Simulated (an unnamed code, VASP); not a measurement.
# Two plane-wave programs on BaPtPbSe3

```
Ba Pt Pb Se
1.0
     4.35834    0.00000    0.00000
     0.00000    4.35834    0.00000
     0.00000    0.00000   10.44816
Ba Pt Pb Se
1 1 1 3
Direct
  0.50000 0.50000 0.50000
  0.00000 0.00000 0.50000
  0.50000 0.50000 0.00000
  0.00000 0.00000 0.00000
  0.00000 0.00000 0.27117
  0.00000 0.00000 0.72883
```

Alike in both runs: functional PBE; k mesh 3 × 3 × 2; occupations gaussian, width 0.15 eV; no spin polarisation.

The unnamed code relaxed the structure, and its values are those at the end. VASP's run is a single point on that final structure, the one shown.

```csv
,VASP,unnamed code
version,VASP 6.6.1,unnamed code
potentials or method,"VASP PAW PBE potentials, release 64 (Ba_sv, Pt, Pb_d, Se)","scalar-relativistic, plane waves, PAW"
plane-wave cutoff (eV),500,420
valence electrons in the cell,52,90
```

The unnamed code gave:

| Quantity | Value |
| --- | --- |
| gap on the k mesh at the Fermi level (eV) | none |
| pressure (GPa) | 0.0 |
| rms of the force components (eV/Å) | 0.005 |

Question: Which values does VASP return?

Answer: gap on the k mesh at the Fermi level (eV): none; pressure (GPa): 0.3; rms of the force components (eV/Å): 0.004.

A gap of «none» marks a metal or a gap that the smearing closes. VASP's potentials hold 52 valence electrons a cell and the unnamed code's 90, so a difference there can come from the potentials and not from the codes.

The k mesh is coarse, so the values compare programs but aren't converged. Neither program's run includes spin-orbit coupling.

Run times:

- unnamed code: 59 s of wall time on 1 thread of an AMD EPYC 7R43 (Zen 3), started by `dft run input.yaml --threads 1 --pin off --max-ram 2560MiB --backend cpu --events-out ev --progress --plain --runs-dir out`.

Each time is that of a single run on a host shared with other jobs, which can slow it. The unnamed code's time covers its whole relaxation, of 11 steps. The unnamed code was a development build. These times show the scale of the cost.
